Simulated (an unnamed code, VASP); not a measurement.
H2C19 in VASP and in the unnamed code

```
C H
1.0
     7.39800    0.00000    0.00000
    -3.69900    6.40686    0.00000
     0.00000    0.00000   13.00000
C H
19 2
Direct
  0.01762 0.03320 0.09644
  0.23394 0.11631 0.05260
  0.99248 0.33230 0.05255
  0.20880 0.41556 0.09639
  0.99993 0.67207 0.07766
  0.22646 0.77654 0.07765
  0.33583 0.99654 0.05719
  0.55713 0.11213 0.05156
  0.34192 0.33230 0.05267
  0.56359 0.45207 0.05724
  0.33189 0.66173 0.09176
  0.55216 0.77654 0.07764
  0.66281 0.99653 0.05714
  0.88447 0.11631 0.05248
  0.66930 0.33648 0.05159
  0.89059 0.45208 0.05718
  0.67423 0.67208 0.07768
  0.89448 0.78690 0.09178
  0.11277 0.22374 0.18930
  0.23639 0.22384 0.23696
  0.98909 0.22382 0.23683
```

Alike in both runs: functional PBEsol; k mesh 2 × 2 × 1; occupations fermi-dirac, width 0.02 eV; no spin polarisation.

The unnamed code relaxed the structure, and its values are those at the end. VASP's run is a single point on that final structure, the one shown.

|  | VASP | unnamed code |
| --- | --- | --- |
| version | VASP 6.6.1 | unnamed code |
| potentials or method | VASP PAW PBE potentials, release 64 (C, H) | scalar-relativistic, plane waves, PAW |
| plane-wave cutoff (eV) | 520 | 420 |
| valence electrons in the cell | 78 | 78 |

VASP gave:

```
rms of the force components (eV/Å) : 0.014
```

Problem. What did the unnamed code give for the same quantities?

Solution. rms of the force components (eV/Å): 0.005.

VASP's potentials were made for PBE, not for PBEsol.

The k mesh is coarse, so the values compare programs but aren't converged.

Run times:

- unnamed code: 74 s of wall time on 1 thread of an Intel Xeon 6975P-C (Granite Rapids), started by `dft run input.yaml --threads 1 --pin off --max-ram 3072MiB --backend cpu --events-out ev --progress --plain --runs-dir out`.

Each time is that of a single run on a host shared with other jobs, which can slow it. The unnamed code's time covers its whole relaxation, of 15 steps. The unnamed code was a development build.
